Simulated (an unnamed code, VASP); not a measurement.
## Zn3Sb4O6F6: VASP beside the unnamed code

POSCAR

```
Zn3Sb4O6F6
1.0
   -4.0645500000      4.0645500000      4.0645500000
    4.0645500000     -4.0645500000      4.0645500000
    4.0645500000      4.0645500000     -4.0645500000
Zn Sb O F
3 4 6 6
Direct
    0.0000000000      0.5000000000      0.5000000000
    0.5000000000      0.0000000000      0.5000000000
    0.5000000000      0.5000000000      0.0000000000
    0.3263433364      0.0000000000      0.0000000000
    0.0000000000      0.0000000000      0.3263433364
    0.0000000000      0.3263433364      0.0000000000
    0.6736566636      0.6736566636      0.6736566636
    0.0000000000      0.7488092905      0.7488092905
    0.2511907095      0.0000000000      0.2511907095
    0.0000000000      0.2511907095      0.2511907095
    0.7488092905      0.0000000000      0.7488092905
    0.2511907095      0.2511907095      0.0000000000
    0.7488092905      0.7488092905      0.0000000000
    0.2500000000      0.7500000000      0.5000000000
    0.7500000000      0.2500000000      0.5000000000
    0.5000000000      0.2500000000      0.7500000000
    0.5000000000      0.7500000000      0.2500000000
    0.7500000000      0.5000000000      0.2500000000
    0.2500000000      0.5000000000      0.7500000000
```

The input INCAR.step1:

```
SYSTEM = Zn3Sb4O6F6
PREC = Accurate
ENCUT = 520
ISMEAR = -1
SIGMA = 0.02
LREAL = Auto
LASPH = .True.
NELM = 60
NBANDS = 82
GGA = PE
ALGO = Normal
EDIFF = 1E-4
LWAVE = .True.
LCHARG = .False.
```

Contents of INCAR.step2:

```
SYSTEM = Zn3Sb4O6F6
PREC = Accurate
ENCUT = 520
EDIFF = 1E-8
ISMEAR = -1
SIGMA = 0.02
LREAL = Auto
LASPH = .True.
NELM = 60
ALGO = Normal
ISIF = 2
LWAVE = .False.
LCHARG = .False.
METAGGA = R2SCAN
LMIXTAU = .True.
LEFG = .True.
NBANDS = 82
ISTART = 1
```

File KPOINTS:

```
regular mesh
0
Gamma
  4 4 4
  0 0 0
```

Input for the unnamed code:

```yaml
crystal:
  lattice:
    - [-4.06455, 4.06455, 4.06455]
    - [4.06455, -4.06455, 4.06455]
    - [4.06455, 4.06455, -4.06455]
  atoms:
    - { symbol: Zn, position: [0.0, 0.5, 0.5] }
    - { symbol: Zn, position: [0.5, 0.0, 0.5] }
    - { symbol: Zn, position: [0.5, 0.5, 0.0] }
    - { symbol: Sb, position: [0.3263433364, 0.0, 0.0] }
    - { symbol: Sb, position: [0.0, 0.0, 0.3263433364] }
    - { symbol: Sb, position: [0.0, 0.3263433364, 0.0] }
    - { symbol: Sb, position: [0.6736566636, 0.6736566636, 0.6736566636] }
    - { symbol: O, position: [0.0, 0.7488092905, 0.7488092905] }
    - { symbol: O, position: [0.2511907095, 0.0, 0.2511907095] }
    - { symbol: O, position: [0.0, 0.2511907095, 0.2511907095] }
    - { symbol: O, position: [0.7488092905, 0.0, 0.7488092905] }
    - { symbol: O, position: [0.2511907095, 0.2511907095, 0.0] }
    - { symbol: O, position: [0.7488092905, 0.7488092905, 0.0] }
    - { symbol: F, position: [0.25, 0.75, 0.5] }
    - { symbol: F, position: [0.75, 0.25, 0.5] }
    - { symbol: F, position: [0.5, 0.25, 0.75] }
    - { symbol: F, position: [0.5, 0.75, 0.25] }
    - { symbol: F, position: [0.75, 0.5, 0.25] }
    - { symbol: F, position: [0.25, 0.5, 0.75] }
kpoints:
  mp_grid: { grid: [4, 4, 4] }
scf:
  occupations: { method: fermi_dirac, width: 0.02 }
hamiltonian:
  xc: r2scan
  pseudopotentials: { kind: paw }
output:
  forces: true
  stress: true
  populations: true
  efg:
    quadrupole_moments_barn: { Zn: 0.122, Sb: -0.543, O: -0.02558 }
    contact_densities: true
```

Alike in both runs: task electric field gradients; functional r2SCAN; k mesh 4 × 4 × 4; occupations fermi-dirac, width 0.02 eV; no spin polarisation.

|  | VASP | unnamed code |
| --- | --- | --- |
| version | VASP 6.6.1 | unnamed code |
| potentials or method | VASP PAW PBE potentials, release 64 (Zn, Sb, O, F) | plane-wave PAW, scalar-relativistic |
| plane-wave cutoff (eV) | 520 | 500 |
| valence electrons in the cell | 134 | 174 |

The unnamed code gave:

| Quantity | Value |
| --- | --- |
| gap on the k mesh at the Fermi level (eV) | 3.28 |
| pressure (GPa) | -0.1 |
| rms of the force components (eV/Å) | 0.172 |
| size of Vzz on the site where it differs most (V/Å²) | 382.5 |

**Question.** What did VASP give for the same quantities?

**Answer.** gap on the k mesh at the Fermi level (eV): 3.23; pressure (GPa): 0.2; rms of the force components (eV/Å): 0.152; size of Vzz on the site where it differs most (V/Å²): 374.2.

VASP's potentials were made for PBE, not for r2SCAN. Atom by atom the forces differ by 0.029 eV/Å (rms over components). VASP's potentials hold 134 valence electrons a cell and the unnamed code's 174, so a difference there can come from the potentials and not from the codes.

Neither program's run includes spin-orbit coupling.

How long it took:

- unnamed code: 31 s of wall time on 1 thread of an AMD EPYC 9R14 (Zen 4), started by `dft run input.yaml --threads 1 --pin off --max-ram 3072MiB --backend cpu --events-out ev --progress --plain --runs-dir out`.

Each time is that of a single run on a host shared with other jobs, which can slow it. A time includes anything else that the run computed. The unnamed code was a development build. These times show the scale of the cost.
